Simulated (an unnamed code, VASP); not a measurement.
## C in VASP and in the unnamed code

```
C
1.0
     3.61535    0.00000    0.00000
    -1.80768    3.13099    0.00000
     0.00000    0.00000    1.28391
C
1
Direct
  0.00000 0.00000 0.00000
```

Alike in both runs: task relaxation of cell and atoms; functional PBE; k mesh 18 × 18 × 42; occupations gaussian, width 0.1 eV; no spin polarisation.

|  | VASP | unnamed code |
| --- | --- | --- |
| version | VASP 6.6.1 | unnamed code |
| potentials or method | VASP PAW PBE potentials, release 64 (C) | scalar-relativistic, plane waves, PAW |
| plane-wave cutoff (eV) | 600 | 420 |
| valence electrons in the cell | 4 | 4 |

|  | VASP | unnamed code | unnamed code less VASP |
| --- | --- | --- | --- |
| gap on the k mesh at the Fermi level, each at its own relaxed structure (eV) | none | none | - |
| relaxed volume (Å³/atom) | 19.28 | 21.22 | +1.944 |
| relaxed length of the cell vector where the two differ most in proportion (Å) | 4.167 | 4.372 | +0.2041 |

A gap of «none» marks a metal or a gap that the smearing closes. One of these differences is far larger than is usual between the two programs; its cause wasn't traced.

Noted on VASP's run: the volume moved by over 15 %.
